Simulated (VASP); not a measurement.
A run of VASP 6.6.1 is set up as follows.

The input INCAR:

```
PREC     = Accurate       # precision mode
ENCUT    = 520            # plane-wave cutoff, eV
EDIFF    = 1E-6           # SCF threshold, eV
ISMEAR   = 0              # smearing method
SIGMA    = 0.01           # smearing width, eV
LREAL    = False          # projectors in reciprocal space
LASPH    = True           # aspherical terms in the spheres
NELM     = 120            # most SCF steps
ALGO     = Normal         # electronic algorithm
ISIF     = 2              # what is computed and relaxed
LWAVE    = False          # write WAVECAR
LCHARG   = True           # write CHGCAR
GGA      = PE             # functional
LELF     = True           # ELF
LVHAR    = True         
NELECT   = 166.0        
NBANDS   = 100            # bands
GGA_COMPAT= False
```

File KPOINTS:

```
Automatic mesh
0
Gamma
  1 1 1
  0.25 0.25 0.25
```

File POSCAR:

```
NaHf7O15
1.0
   -0.8929106187      5.2124939765      5.2775973300
    4.2687115496      0.0000000000      5.2725637241
    5.1616221682      5.2124939765     -0.0050336059
Hf Na O
7 1 15
Direct
    0.4433058671      0.2685778592      0.0156179190
    0.9493979740      0.7877564039      0.5218538744
    0.0209722558      0.7712174896      0.9491092520
    0.5128463332      0.2822019595      0.4400766565
    0.0864408344      0.2081064318      0.4774734811
    0.5516521880      0.7363650020      0.9743552483
    0.9805683751      0.2321239127      0.0523791707
    0.4928663662      0.7240095747      0.5460174818
    0.1273283927      0.8547652012      0.6136745264
    0.6495437532      0.3356627857      0.0954100732
    0.0972633331      0.4167154222      0.1433503239
    0.6324745151      0.9027506018      0.6340009408
    0.3504909722      0.6499617446      0.9183258092
    0.8663771770      0.1695559106      0.3904881194
    0.3950513440      0.1094510276      0.3533288519
    0.8998411132      0.5852366150      0.8600366034
    0.2979212433      0.0334772220      0.0375423350
    0.0122853347      0.1499716548      0.7988566318
    0.5298654540      0.6159456204      0.2902719879
    0.1701760392      0.4645506304      0.4885483038
    0.6981451212      0.9639989818      0.9703193371
    0.4847354407      0.3366898427      0.7041767978
    0.9611846280      0.8664212005      0.2062409427
```

Potentials or basis: VASP PAW PBE potentials, release 64 (Hf_pv, Na_pv, O).

Run with:

```console
$ cat potpaw_PBE.64/Hf_pv/POTCAR potpaw_PBE.64/Na_pv/POTCAR potpaw_PBE.64/O/POTCAR > POTCAR
$ mpirun -np 1 vasp_std > vasp.out
```

(1) Estimate the largest force.

Answers

(1) 0.433 eV/Å.

Caveat: the k points lie up to 0.55 Å⁻¹ apart; the cell carries a net charge on a neutralising background, which shifts energy and pressure.

Time and hardware: the PBE single point behind this (23 atoms in its input) took 4.3 min of wall time on one MPI rank of AMD EPYC (Zen 3). The host was shared with other jobs.
